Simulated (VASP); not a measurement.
**Si4HCl8O3 (a cell with a defect): single point with RPBE**

Si4HCl8O3 (a cell with a defect):

```xyz
16
Lattice="5.9009 0.0188 0.1248 2.3995 7.7838 0.0553 1.4036 1.4889 8.0975" Properties=species:S:1:pos:R:3 pbc="T T T"
Cl    4.3634    5.6809    0.9290
Cl    5.3180    3.4897    7.3155
Cl    7.5250    7.1218    1.8470
Cl    2.1769    2.0357    6.3423
Cl    2.4298    1.4681    2.6030
Cl    7.2272    7.7910    5.6803
Cl    5.7884    3.1907    3.4404
Cl    3.9100    6.0529    4.7506
Si    2.4609    5.5140    1.0401
Si    7.1635    3.8193    7.3756
Si    1.2098    2.8287    1.9909
Si    8.5244    6.3891    6.3281
O     2.1125    4.1213    1.7552
O     7.5214    5.0525    6.4713
O     3.3112    6.8077    7.5294
H     6.4186    2.4953    0.6458
```

- Program: VASP 6.6.1
- Task: single point
- Functional: RPBE
- Potentials or basis: VASP PAW PBE potentials, release 64 (Cl, Si, O, H)
- Cutoff: 520 eV
- k mesh: 3 × 3 × 3, shifted
- Occupations: fermi-dirac, width 0.1 eV
- Spin: no spin polarisation
- Dipole correction: no
- Charge: 1
- Further INCAR settings: ALGO = Normal; EDIFF = 1e-06; NBANDS = 60; NELECT = 90.0

```yaml
Largest_force: 4.818 eV/Å
```

Forces in eV/Å, atoms in the order of the input:
```
Cl   2.811  0.313  0.055
Cl  -3.468 -0.611  0.642
Cl  -1.134  1.798  1.211
Cl  -0.464  1.670  1.285
Cl   0.918 -1.951  0.026
Cl  -0.279  0.483 -0.167
Cl  -2.411  0.293  1.255
Cl   1.076 -0.469 -0.940
Si  -1.411 -1.083 -3.502
Si   2.862 -2.547 -2.922
Si   1.279  0.814  0.025
Si  -1.808  0.165 -1.265
O   -0.414 -0.262 -0.025
O    1.039  1.165  0.207
O    1.081  0.247  3.091
H    0.323 -0.026  1.024
```

Levels at points of the mesh, in eV from the Fermi level:
```
           k point  band 43  band 44  band 45  band 46  band 47  band 48
(0.50, 0.50, 0.50)    -1.83    -1.39    -1.27     1.19     4.01     4.22
```

It took 16 min on 1 thread of Intel Xeon 8259CL, with other jobs on the host, peak memory 0.61 GiB.

Caveat: the cell carries a net charge on a neutralising background, which shifts energy and pressure; the cell is charged against a uniform background, so pressure and absolute levels hang on convention; the PAW data sets were made with another functional, which shifts forces and pressure a little.
